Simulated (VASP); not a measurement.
# TiO2 (I4_1/amd) in VASP: settings compared, part 2 of 2

VASP 6.6.1. Earlier steps stand in the parts before.

## (3) Single point, r2SCAN

Contents of POSCAR:

```
TiO2
1.0
   -1.8888992478      1.8888992478      4.7917228026
    1.8888992478     -1.8888992478      4.7917228026
    1.8888992478      1.8888992478     -4.7917228026
Ti O
2 4
Direct
    0.0000000000      0.0000000000      0.0000000000
    0.7500000000      0.2500000000      0.5000000000
    0.2072852571      0.2072852571      0.0000000000
    0.9572852571      0.4572852571      0.5000000000
    0.5427147429      0.0427147429      0.5000000000
    0.7927147429      0.7927147429      0.0000000000
```

Contents of INCAR.step1:

```
ALGO = Normal ; EDIFF = 1E-4
ENCUT = 520 ; GGA = PE
ISMEAR = 0 ; LASPH = T
LCHARG = F ; LREAL = F
LWAVE = T ; NBANDS = 33
NELM = 80 ; PREC = Accurate
SIGMA = 0.01
```

Contents of INCAR.step2:

```
ALGO = Normal ; EDIFF = 1E-7
ENCUT = 520 ; ISIF = 2
ISMEAR = 0 ; ISTART = 1
LASPH = T ; LCHARG = F
LMIXTAU = T ; LREAL = F
LWAVE = F ; METAGGA = R2SCAN
NBANDS = 33 ; NELM = 80
PREC = Accurate ; SIGMA = 0.01
```

Contents of KPOINTS:

```
k-points
0
Gamma
  10 10 10
```

Potentials or basis: VASP PAW PBE potentials, release 64 (Ti_sv, O).

The run is started by

```sh
$ cat potpaw_PBE.64/Ti_sv/POTCAR potpaw_PBE.64/O/POTCAR > POTCAR
$ cp INCAR.step1 INCAR
$ mpirun -np 1 vasp_std > vasp.out
$ cp INCAR.step2 INCAR
$ mpirun -np 1 vasp_std > vasp.out
```

OUTCAR:

```text
EDIFF = 1E-7
   ENCUT = 520
   ISIF = 2
   ISMEAR = 0
   ISTART = 1
   LASPH = T
   LREAL = F
   METAGGA = R2SCAN
   NELM = 80
   PREC = Accurate

 ion  position               nearest neighbor table
   1  0.000  0.000  0.000-   5 1.93   4 1.93   5 1.93   4 1.93   3 1.99   6 1.99
   2  0.750  0.250  0.500-   6 1.93   3 1.93   6 1.93   3 1.93   4 1.99   5 1.99
   3  0.207  0.207  0.000-   2 1.93   2 1.93   1 1.99
   4  0.957  0.457  0.500-   1 1.93   1 1.93   2 1.99
   5  0.543  0.043  0.500-   1 1.93   1 1.93   2 1.99
   6  0.793  0.793  0.000-   2 1.93   2 1.93   1 1.99

  LATTYP: Found a body centered tetragonal cell.
 ALAT       =     3.7777984956
 C/A-ratio  =     2.5367805129

  Lattice vectors:

 A1 = (  -1.8888992478,   1.8888992478,   4.7917228026)
 A2 = (   1.8888992478,  -1.8888992478,   4.7917228026)
 A3 = (   1.8888992478,   1.8888992478,  -4.7917228026)

Analysis of symmetry for initial positions (statically):
=====================================================================
 Subroutine PRICEL returns:
 Original cell was already a primitive cell.

 Routine SETGRP: Setting up the symmetry group for a
 body centered tetragonal supercell.

 Subroutine GETGRP returns: Found 16 space group operations
 (whereof  8 operations were pure point group operations)
 out of a pool of 16 trial point group operations.

The static configuration has the point symmetry D_2d.
 The point group associated with its full space group is D_4h.

Analysis of symmetry for dynamics (positions and initial velocities):
=====================================================================
 Subroutine PRICEL returns:
 Original cell was already a primitive cell.

 Routine SETGRP: Setting up the symmetry group for a
 body centered tetragonal supercell.

 Subroutine GETGRP returns: Found 16 space group operations
 (whereof  8 operations were pure point group operations)
 out of a pool of 16 trial point group operations.

The dynamic configuration has the point symmetry D_2d.
 The point group associated with its full space group is D_4h.
[... 130 lines left out ...]
  Thomas-Fermi vector in A             =   2.571994
   LORBIT       =      0    0 simple, 1 ext, 2 COOP (PROOUT), +10 PAW based schemes
   METAGGA = R2SCAN    functional components
   LHFCALC =     F    Hartree Fock is set to
   AEXX    =    0.0000 exact exchange contribution
   IVDW    =     0    specifies the selected vdW correction
   LEPSILON=     F    determine dielectric tensor
   LRPA    =     F    only Hartree local field effects (RPA)
 non-spin polarized calculation
 Gauss-broadening in eV      SIGMA  =   0.01
  energy-cutoff  :      520.00
  volume of cell :       68.39
 maximum number of plane-waves:      1858
 NGX is ok and might be reduce to    42

 number of electron      47.9999993 magnetization

 Free energy of the ion-electron system (eV)
  ---------------------------------------------------
  ext. energy  EPLUGINS =         0.00000000
  ---------------------------------------------------
  free energy    TOTEN  =       -69.85811437 eV

  energy without entropy =      -69.85811437  energy(sigma->0) =      -69.85811437

 E-fermi :   3.1058     XC(G=0): -11.4455

 val. band max:        3.0050374080   @ k =  -0.4000   0.4000   0.0000
 cond. band min:       5.5689832009   @ k =   0.0000   0.0000   0.0000
 fundamental gap:      2.5639457929
 Fermi energy:         3.1058234803

 k-point     1 :       0.0000    0.0000    0.0000
  band No.  band energies     occupation
      1     -55.5682      2.00000
      2     -55.5092      2.00000
      3     -30.9853      2.00000
      4     -30.7373      2.00000
      5     -30.7372      2.00000
      6     -30.6682      2.00000
[... 853 lines left out ...]
     32       9.8997      0.00000
     33      10.8238      0.00000

 [... further k-points ...]

------------------------ aborting loop because EDIFF is reached ----------------------------------------

  FORCE on cell =-STRESS in cart. coord.  units (eV):
  Direction    XX          YY          ZZ          XY          YZ          ZX
  --------------------------------------------------------------------------------------
  -------------------------------------------------------------------------------------
  Total        0.5554017      0.5554017      0.4642974      0.0000000      0.0000000      0.0000000
  in kB       13.0121339     13.0121339     10.8777124      0.0000000      0.0000000      0.0000000
  external PRESSURE =      12.3006600 kB  Pullay stress =       0.0000000 kB

 VOLUME and BASIS-vectors are now :
 -----------------------------------------------------------------------------
  energy-cutoff  :      520.00
  volume of cell :       68.39
      direct lattice vectors                 reciprocal lattice vectors
    -1.888899248  1.888899248  4.791722803     0.000000000  0.264704431  0.104346604
     1.888899248 -1.888899248  4.791722803     0.264704431  0.000000000  0.104346604
     1.888899248  1.888899248 -4.791722803     0.264704431  0.264704431  0.000000000

 POSITION                                       TOTAL-FORCE (eV/Angst)
 -----------------------------------------------------------------------------------
      0.00000      0.00000      0.00000         0.000000      0.000000      0.000000
     -0.00000      1.88890      2.39586         0.000000      0.000000      0.000000
      0.00000      0.00000      1.98651         0.000000      0.000000      0.025913
     -0.00000      1.88890      4.38237        -0.000000     -0.000000      0.025913
      0.00000      1.88890      0.40935        -0.000000     -0.000000     -0.025913
      0.00000      0.00000      7.59694         0.000000      0.000000     -0.025913
 -----------------------------------------------------------------------------------
    total drift:                                0.000000     -0.000000      0.000000

  FREE ENERGIE OF THE ION-ELECTRON SYSTEM (eV)
  ---------------------------------------------------
  free  energy   TOTEN  =       -69.8581143713 eV

  energy  without entropy=      -69.8581143713  energy(sigma->0) =      -69.85811437
```

OUTCAR.step1:

```text
EDIFF = 1E-4
   ENCUT = 520
   GGA = PE
   ISMEAR = 0
[... 1104 lines left out ...]
      0.00000      0.00000      1.98651         0.000000     -0.000000      0.107667
     -0.00000      1.88890      4.38237        -0.000000      0.000000      0.107667
      0.00000      1.88890      0.40935        -0.000000      0.000000     -0.107667
      0.00000      0.00000      7.59694         0.000000     -0.000000     -0.107667
 -----------------------------------------------------------------------------------
    total drift:                                0.000000     -0.000000      0.000000

  FREE ENERGIE OF THE ION-ELECTRON SYSTEM (eV)
  ---------------------------------------------------
  free  energy   TOTEN  =       -53.8340807904 eV

  energy  without entropy=      -53.8340807904  energy(sigma->0) =      -53.83408079
```

Run time: 29 min. Hardware: 1 thread of Intel Xeon 8259CL, shared host; peak memory 0.39 GiB.

Results:

```yaml
Free_energy: -69.8581 eV
Pressure: 1.2 GPa
Largest_force: 0.026 eV/Å
Band_gap_on_the_k_mesh: 2.56 eV (least direct gap 2.89 eV)
```

Forces on the atoms (eV/Å):
```
Ti   0.000  0.000  0.000
Ti   0.000  0.000  0.000
O    0.000  0.000  0.026
O    0.000  0.000  0.026
O    0.000  0.000 -0.026
O    0.000  0.000 -0.026
```

Levels at points of the mesh, in eV from the valence-band top:
| k point | band 21 | band 22 | band 23 | band 24 | band 25 | band 26 | band 27 | band 28 |
| --- | --- | --- | --- | --- | --- | --- | --- | --- |
| (0.00, 0.00, 0.00) | -0.79 | -0.79 | -0.46 | -0.46 | 2.56 | 3.28 | 4.47 | 4.47 |
| (0.50, 0.00, 0.00) | -1.95 | -0.95 | -0.87 | -0.67 | 3.69 | 3.97 | 4.01 | 4.06 |
| (0.50, 0.50, 0.00) | -2.07 | -2.07 | -0.04 | -0.04 | 3.75 | 3.75 | 4.21 | 4.21 |
| (0.50, 0.50, 0.50) | -1.29 | -1.29 | -0.11 | -0.11 | 2.91 | 2.91 | 4.23 | 4.23 |

Caveat: the PAW data sets were made with another functional, which shifts forces and pressure a little. A k mesh can miss the band edges.
